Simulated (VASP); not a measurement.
Ti3Al:

```xyz
4
Lattice="3.5831 0.0000 0.0000 -1.7916 3.1031 0.0000 0.0000 0.0000 6.2677" Properties=species:S:1:pos:R:3 pbc="T T T"
Ti    1.1614    0.0000    0.0000
Ti   -0.5807    1.0058    0.0000
Ti    1.2109    2.0973    0.0000
Al    0.0000    0.0000    3.1338
```

The cell was generated, and may not be a known phase.

- Program: VASP 6.6.1
- Task: relaxation of cell and atoms
- Functional: PBE
- Potentials or basis: VASP PAW PBE potentials, release 64 (Ti_sv, Al)
- Cutoff: 600 eV
- k mesh: 6 × 6 × 4
- Occupations: gaussian, width 0.1 eV
- Spin: no spin polarisation

At the start: pressure 50.1 GPa; volume 17.42 Å³/atom.

**Question.** How do energy, volume and symmetry change on relaxing?

**Answer.** Over 12 steps the energy falls by 2386.3 meV/atom and the volume is 21.83 Å³/atom (+25.3 %); space group P-62m (No. 189, to 0.1 Å) before and after.

Step by step:
```tsv
step	energy change (eV)	largest force (eV/Å)	pressure (GPa)	volume (Å³)
1	0.0000	2.3981	50.14	69.69
2	-7.1244	0.4326	-11.54	130.48
3	-8.1982	0.6558	-4.53	104.94
4	-8.2044	0.6578	-5.12	106.23
5	-8.9873	0.5722	-3.84	96.54
6	-7.3331	3.4578	30.79	66.85
7	-9.3917	0.3499	-0.88	89.27
8	-9.4821	0.0969	3.55	83.28
9	-9.4879	0.0086	2.47	84.50
10	-9.5444	0.0156	-0.29	87.65
11	-9.5444	0.0158	-0.22	87.66
12	-9.5453	0.0337	-0.01	87.32
```

Final structure:
```
Ti Al
1.0
     4.73237    0.00000    0.00000
    -2.36619    4.09835    0.00000
     0.00000    0.00000    4.50234
Ti Al
3 1
Direct
  0.33429 0.00000 0.00000
  0.00000 0.33429 0.00000
  0.66571 0.66571 0.00000
  0.00000 0.00000 0.50000
```

Caveat: the volume moved by over 15 % at a fixed basis, so the end points are rough; the highest band is partly filled, so the run has too few bands.

The PBE cell relaxation behind this (4 atoms in its input) needed 8.1 min (wall time) on one MPI rank of Intel Xeon 8259CL. Command: `mpirun -np 1 vasp_std > vasp.out`. The host was shared with other jobs.
